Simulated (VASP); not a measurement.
# Sn2GeO2 (P6mm) in VASP: a series of runs

The runs below take Sn2GeO2 through relaxation of cell and atoms, single point, with PBE.

All numbers are computed with VASP 6.6.1; they aren't measurements. Logs are shortened: lines on timing, memory, paths and dates and some standing lists are left out, and cuts for length are marked.

## (1) The cell of the first run

It takes space group P6mm (No. 183, hexagonal). The conventional cell has a = 5.201 Å, b = 5.201 Å, c = 4.387 Å, α = 90.00°, β = 90.00°, γ = 120.00°. Sn (site symmetry 3m) has 2 O at 2.06 to 2.33 Å within 2.7 Å. Ge (site symmetry 6mm) has 6 O at 3.12 Å and 6 Sn at 3.24 Å within 4.1 Å. O (site symmetry 3m) has 2 Sn at 2.06 to 2.33 Å within 2.7 Å.

The cell was generated, and may not be a known phase.

## (2) Relaxation of cell and atoms, PBE

Contents of INCAR:

```
SYSTEM = Sn2GeO2
ALGO     = Normal         ! electronic algorithm
EDIFF    = 1E-7           ! SCF threshold, eV
EDIFFG   = -0.08          ! ionic threshold
ENCUT    = 600            ! plane-wave cutoff, eV
GGA      = PE             ! functional
GGA_COMPAT= .False.      
IBRION   = 2              ! ionic algorithm
ISIF     = 3              ! what is computed and relaxed
ISMEAR   = 0              ! smearing method
LASPH    = .True.         ! aspherical terms in the spheres
LCHARG   = .False.        ! write CHGCAR
LREAL    = .False.        ! projectors in reciprocal space
LWAVE    = .False.        ! write WAVECAR
NELM     = 120            ! most SCF steps
NELMIN   = 4            
NSW      = 36             ! ionic steps
PREC     = Accurate       ! precision mode
SIGMA    = 0.15           ! smearing width, eV
```

Contents of KPOINTS:

```
k-points
0
Gamma
  3 3 3
  0 0 0
```

Contents of POSCAR:

```
Sn2GeO2
1.0
    5.2011346000      0.0000000000      0.0000000000
   -2.6005673000      4.5043146900      0.0000000000
    0.0000000000      0.0000000000      4.3873356400
Sn Ge O
2 1 2
Direct
    0.3333333300      0.6666666700      0.2344025600
    0.6666666700      0.3333333300      0.2344025600
    0.0000000000      0.0000000000      0.5132644100
    0.3333333300      0.6666666700      0.7041143100
    0.6666666700      0.3333333300      0.7041143100
```

Potentials or basis: VASP PAW PBE potentials, release 64 (Sn_d, Ge_d, O).

Launch:

```console
> cat potpaw_PBE.64/Sn_d/POTCAR potpaw_PBE.64/Ge_d/POTCAR potpaw_PBE.64/O/POTCAR > POTCAR
> mpirun -np 1 vasp_std > vasp.out
```

OUTCAR:

```text
SYSTEM = Sn2GeO2
   EDIFF = 1E-7
   EDIFFG = -0.08
   ENCUT = 600
   GGA = PE
   IBRION = 2
   ISIF = 3
   ISMEAR = 0
   LASPH = .True.
   LREAL = .False.
   NELM = 120
   NELMIN = 4
   NSW = 36
   PREC = Accurate

 ion  position               nearest neighbor table
   1  0.333  0.667  0.234-   4 2.06   4 2.33   2 3.00   2 3.00   2 3.00   3 3.24   3 3.24   3 3.24

   2  0.667  0.333  0.234-   5 2.06   5 2.33   1 3.00   1 3.00   1 3.00   3 3.24   3 3.24   3 3.24

   3  0.000  0.000  0.513-   1 3.24   2 3.24   1 3.24   2 3.24   2 3.24   1 3.24
   4  0.333  0.667  0.704-   1 2.06   1 2.33
   5  0.667  0.333  0.704-   2 2.06   2 2.33

  LATTYP: Found a hexagonal cell.
 ALAT       =     5.2011346000
 C/A-ratio  =     0.8435343396

  Lattice vectors:

 A1 = (   5.2011346000,   0.0000000000,   0.0000000000)
 A2 = (  -2.6005673000,   4.5043146900,   0.0000000000)
 A3 = (   0.0000000000,   0.0000000000,   4.3873356400)

Analysis of symmetry for initial positions (statically):
=====================================================================
 Subroutine PRICEL returns:
 Original cell was already a primitive cell.

 Routine SETGRP: Setting up the symmetry group for a
 hexagonal supercell.

 Subroutine GETGRP returns: Found 12 space group operations
 (whereof 12 operations were pure point group operations)
 out of a pool of 24 trial point group operations.

The static configuration has the point symmetry C_6v.

Analysis of symmetry for dynamics (positions and initial velocities):
=====================================================================
 Subroutine PRICEL returns:
 Original cell was already a primitive cell.

 Routine SETGRP: Setting up the symmetry group for a
 hexagonal supercell.

 Subroutine GETGRP returns: Found 12 space group operations
 (whereof 12 operations were pure point group operations)
 out of a pool of 24 trial point group operations.

The dynamic configuration has the point symmetry C_6v.

 Subroutine INISYM returns: Found 12 space group operations
 (whereof 12 operations are pure point group operations),
 and found     1 'primitive' translations

----------------------------------------------------------------------------------------

                                     Primitive cell

  volume of cell :     102.7845

  direct lattice vectors                    reciprocal lattice vectors
[... 68 lines left out ...]
   ISPIN  =      1    spin polarized calculation?
   LNONCOLLINEAR =      F non collinear calculations
   LSORBIT =      F    spin-orbit coupling
   LASPH  =      T    aspherical Exc in radial PAW
   ENCUT  =  600.0 eV  44.10 Ry    6.64 a.u.  10.39 10.39  8.76*2*pi/ulx,y,z
   NELM   =    120;   NELMIN=  4; NELMDL= -5     # of ELM steps
   EDIFF  = 0.1E-06   stopping-criterion for ELM
   LREAL  =      F    real-space projection
   EDIFFG = -.8E-01   stopping-criterion for IOM
   NSW    =     36    number of steps for IOM
   IBRION =      2    ionic relax: 0-MD 1-quasi-New 2-CG
   NFREE  =      1    steps in history (QN), initial steepest desc. (CG)
   ISIF   =      3    stress and relaxation
   ISYM   =      2    0-nonsym 1-usesym 2-fastsym
   POTIM  = 0.5000    time-step for ionic-motion
   TEBEG  =    0.0;   TEEND  =   0.0 temperature during run
   PSTRESS=    0.0 pullay stress
   NELECT =      54.0000    total number of electrons
   NUPDOWN=      -1.0000    fix difference up-down
   EMIN   =  10.00;   EMAX   =-10.00  energy-range for DOS
   EFERMI =   0.00;   METHOD = LEGACY
   ISMEAR =     0;   SIGMA  =   0.15  broadening in eV -4-tet -1-fermi 0-gaus
   EFERMI_NEDOS =   21; number of points for ismear=-14 and -15
   IALGO  =     38    algorithm
   IMIX   =      4    mixing-type and parameters
     AMIX     =   0.40;   BMIX     =  1.00
     AMIX_MAG =   1.60;   BMIX_MAG =  1.00
  volume/ion in A,a.u.               =      20.56       138.72
  Fermi-wavevector in a.u.,A,eV,Ry     =   1.320982  2.496294 23.742073  1.744993
  Thomas-Fermi vector in A             =   2.450769
   LORBIT       =      0    0 simple, 1 ext, 2 COOP (PROOUT), +10 PAW based schemes
   GGA     = PE    functional components
   LHFCALC =     F    Hartree Fock is set to
   AEXX    =    0.0000 exact exchange contribution
   IVDW    =     0    specifies the selected vdW correction
   LEPSILON=     F    determine dielectric tensor
   LRPA    =     F    only Hartree local field effects (RPA)
 conjugate gradient relaxation of ions
 non-spin polarized calculation
 Gauss-broadening in eV      SIGMA  =   0.15
  energy-cutoff  :      600.00
  volume of cell :      102.78
 maximum number of plane-waves:      3467
 NGX is ok and might be reduce to    42

--------------------------------------- Ionic step        1  -------------------------------------------

 number of electron      54.0000016 magnetization

 Free energy of the ion-electron system (eV)
  ---------------------------------------------------
  ext. energy  EPLUGINS =         0.00000000
  ---------------------------------------------------
  free energy    TOTEN  =       -22.73012025 eV

  energy without entropy =      -22.70484048  energy(sigma->0) =      -22.71748036

 E-fermi :   4.8983     XC(G=0):  -9.8423

 val. band max:        4.7305703993   @ k =   0.3333   0.0000   0.0000
 cond. band min:       5.0429068094   @ k =   0.3333   0.0000   0.3333
 fundamental gap:      0.3123364101
 Fermi energy:         4.8983035747

 k-point     1 :       0.0000    0.0000    0.0000
  band No.  band energies     occupation
      1     -20.7005      2.00000
      2     -20.7005      2.00000
      3     -20.6946      2.00000
      4     -20.6940      2.00000
      5     -20.6940      2.00000
      6     -16.6136      2.00000
[... 309 lines left out ...]
  FREE ENERGIE OF THE ION-ELECTRON SYSTEM (eV)
  ---------------------------------------------------
  free  energy   TOTEN  =       -23.1064493562 eV

  energy  without entropy=      -23.0948998330  energy(sigma->0) =      -23.10067459

[... ionic steps 4 to 13 ...]

--------------------------------------- Ionic step       14  -------------------------------------------

 number of electron      54.0000019 magnetization

------------------------ aborting loop because EDIFF is reached ----------------------------------------
[... 73 lines left out ...]
--------------------------------------- Ionic step       16  -------------------------------------------

 number of electron      54.0000011 magnetization

 Free energy of the ion-electron system (eV)
  ---------------------------------------------------
  ext. energy  EPLUGINS =         0.00000000
  ---------------------------------------------------
  free energy    TOTEN  =       -23.19229960 eV

  energy without entropy =      -23.17356456  energy(sigma->0) =      -23.18293208

 E-fermi :   5.4121     XC(G=0): -10.0936

 val. band max:        5.2569657961   @ k =   0.3333   0.0000   0.0000
 cond. band min:       5.4492241127   @ k =   0.0000   0.0000   0.3333
 fundamental gap:      0.1922583167
 Fermi energy:         5.4120827066

 k-point     1 :       0.0000    0.0000    0.0000
  band No.  band energies     occupation
      1     -19.8270      2.00000
      2     -19.8234      2.00000
      3     -19.8234      2.00000
      4     -19.8222      2.00000
      5     -19.8222      2.00000
      6     -16.3022      2.00000
[... 231 lines left out ...]
  FREE ENERGIE OF THE ION-ELECTRON SYSTEM (eV)
  ---------------------------------------------------
  free  energy   TOTEN  =       -23.1922995974 eV

  energy  without entropy=      -23.1735645589  energy(sigma->0) =      -23.18293208

 reached required accuracy - stopping structural energy minimisation
```

OSZICAR:

```text
N       E                     dE             d eps       ncg     rms          rms(c)
DAV:   1     0.631442659339E+03    0.63144E+03   -0.29637E+04   432   0.345E+03
DAV:   2     0.997506772103E+02   -0.53169E+03   -0.51979E+03   392   0.886E+02
DAV:   3    -0.198048388438E+02   -0.11956E+03   -0.11840E+03   448   0.261E+02
[... 174 lines left out ...]
DAV:   4    -0.231923621108E+02    0.12170E-02   -0.36121E-03   504   0.741E-01    0.492E-02
DAV:   5    -0.231923220099E+02    0.40101E-04   -0.58935E-04   424   0.220E-01    0.261E-02
DAV:   6    -0.231923011562E+02    0.20854E-04   -0.47683E-05   520   0.673E-02    0.103E-02
DAV:   7    -0.231922996742E+02    0.14820E-05   -0.61646E-06   472   0.198E-02    0.440E-03
DAV:   8    -0.231922995974E+02    0.76851E-07   -0.50769E-07   400   0.580E-03
  16 F= -.23192300E+02 E0= -.23182932E+02  d E =-.317475E-02
```

Run time: 7.8 min. Hardware: 1 thread of Intel Xeon (Emerald Rapids), shared host; peak memory 0.27 GiB.

What came out:

- Free energy: -23.1923 eV
- Relaxed volume: 19.46 Å³/atom
- Relaxed cell: a = 5.224 Å, b = 5.224 Å, c = 4.117 Å, α = 90.00°, β = 90.00°, γ = 120.00°
- Space group after relaxing (to 0.1 Å): P6mm (No. 183)
- Energy gained by relaxing: 92.4 meV/atom
- Ionic steps: 16
- Pressure after relaxing: -0.4 GPa
- Largest force after relaxing: 0.073 eV/Å
- Band gap on the k mesh: zero (bands 27 and 28 overlap by 0.37 eV)

Forces in eV/Å, atoms in the order of the input:
```
Sn   0.000  0.000 -0.023
Sn   0.000  0.000 -0.023
Ge   0.000  0.000 -0.073
O    0.000  0.000  0.059
O    0.000  0.000  0.059
```

Stress tensor (GPa, compression positive):
```
-0.46  0.00  0.00
 0.00 -0.46  0.00
 0.00  0.00 -0.21
```

Step by step:
| step | energy change (eV) | largest force (eV/Å) | pressure (GPa) | volume (Å³) |
| --- | --- | --- | --- | --- |
| 1 | 0.0000 | 0.9641 | -4.95 | 102.78 |
| 2 | -0.3764 | 1.1061 | 2.23 | 93.53 |
| 3 | -0.3763 | 1.1036 | 2.26 | 93.50 |
| 4 | -0.2934 | 1.7050 | 3.77 | 93.09 |
| 5 | -0.4363 | 0.1466 | 2.18 | 93.33 |
| 6 | -0.4422 | 0.0937 | -1.39 | 96.40 |
| 7 | -0.4531 | 0.0926 | 0.12 | 95.00 |
| 8 | -0.4542 | 0.1019 | 0.05 | 95.21 |
| 9 | -0.4544 | 0.1056 | 0.03 | 95.30 |
| 10 | -0.4555 | 0.1092 | 0.02 | 95.45 |
| 11 | -0.4579 | 0.1186 | 0.02 | 95.90 |
| 12 | -0.4585 | 0.1450 | 0.07 | 96.81 |
| 13 | -0.4590 | 0.1249 | 0.05 | 96.42 |
| 14 | -0.4595 | 0.1193 | 0.00 | 96.51 |
| 15 | -0.4607 | 0.1023 | -0.13 | 96.77 |
| 16 | -0.4622 | 0.0732 | -0.38 | 97.30 |

Final structure:
```cif
data_structure
_symmetry_space_group_name_H-M 'P 1'
_symmetry_Int_Tables_number 1
_cell_length_a 5.2239
_cell_length_b 5.2239
_cell_length_c 4.1171
_cell_angle_alpha 90.000
_cell_angle_beta 90.000
_cell_angle_gamma 120.000
_cell_volume 97.30
loop_
_atom_site_label
_atom_site_type_symbol
_atom_site_fract_x
_atom_site_fract_y
_atom_site_fract_z
_atom_site_occupancy
Sn1 Sn 0.33333 0.66667 0.22258 1
Sn2 Sn 0.66667 0.33333 0.22258 1
Ge1 Ge 0.00000 0.00000 0.49262 1
O1 O 0.33333 0.66667 0.72626 1
O2 O 0.66667 0.33333 0.72626 1
```

Levels at points of the mesh, in eV from the Fermi level:
| k point | band 23 | band 24 | band 25 | band 26 | band 27 | band 28 | band 29 | band 30 | band 31 | band 32 |
| --- | --- | --- | --- | --- | --- | --- | --- | --- | --- | --- |
| (0.00, 0.00, 0.00) | -3.89 | -2.85 | -2.85 | -1.07 | 0.41 | 0.41 | 1.01 | 1.01 | 1.91 | 5.19 |

Caveat: the k points lie up to 0.51 Å⁻¹ apart in the final cell; spin-orbit coupling is left out, which moves the levels of the heavy elements; the relaxation stopped at a loose force limit of 0.08 eV/Å, so its end isn't a converged minimum.

## (3) Single point, PBE

This run uses another cell than the first one, of 18.85 Å³/atom.

Contents of INCAR:

```
ALGO = Normal
EDIFF = 1E-6
ENCUT = 600
GGA = PE
GGA_COMPAT = False
ISIF = 2
ISMEAR = 0
LASPH = True
LCHARG = True
LELF = True
LREAL = False
LVHAR = True
LWAVE = False
NBANDS = 35
NELM = 120
PREC = Accurate
SIGMA = 0.15
```

Contents of KPOINTS:

```
k-points
0
Gamma
  3 3 3
```

Contents of POSCAR:

```
Sn2GeO2
1.0
    5.1081986807      0.0000000000      0.0000000000
   -2.5540993404      4.4238298251      0.0000000000
    0.0000000000      0.0000000000      4.1715756849
Sn Ge O
2 1 2
Direct
    0.3333333333      0.6666666667      0.2099728954
    0.6666666667      0.3333333333      0.2099728954
    0.0000000000      0.0000000000      0.5402470925
    0.3333333333      0.6666666667      0.7150526333
    0.6666666667      0.3333333333      0.7150526333
```

Potentials or basis: VASP PAW PBE potentials, release 64 (Sn_d, Ge_d, O).

Launch:

```console
> cat potpaw_PBE.64/Sn_d/POTCAR potpaw_PBE.64/Ge_d/POTCAR potpaw_PBE.64/O/POTCAR > POTCAR
> mpirun -np 1 vasp_std > vasp.out
```

Wall time 59 s (1 thread of Intel Xeon (Emerald Rapids), shared host); peak memory 0.24 GiB.

Results (log left out):

| Quantity | Value |
| --- | --- |
| Free energy | -23.1654 eV |
| Pressure | 0.0 GPa |
| Largest force | 0.030 eV/Å |
| Band gap on the k mesh | zero (bands 27 and 28 overlap by 0.38 eV) |

Forces in eV/Å, atoms in the order of the input:
```
Sn   0.000  0.000  0.015
Sn   0.000  0.000  0.015
Ge   0.000  0.000 -0.030
O    0.000  0.000  0.000
O    0.000  0.000  0.000
```

Stress tensor (GPa, compression positive):
```
-0.09  0.00  0.00
 0.00 -0.09  0.00
 0.00  0.00  0.07
```

Levels at points of the mesh, in eV from the Fermi level:
```csv
k point,band 23,band 24,band 25,band 26,band 27,band 28,band 29,band 30,band 31,band 32
"(0.00, 0.00, 0.00)",-4.15,-3.11,-3.11,-1.06,0.52,0.52,0.74,0.74,1.35,5.03
```

Caveat: the k points lie up to 0.50 Å⁻¹ apart; spin-orbit coupling is left out, which moves the levels of the heavy elements.

The gap in the log of VASP goes by the Fermi energy; the results here count the filled bands.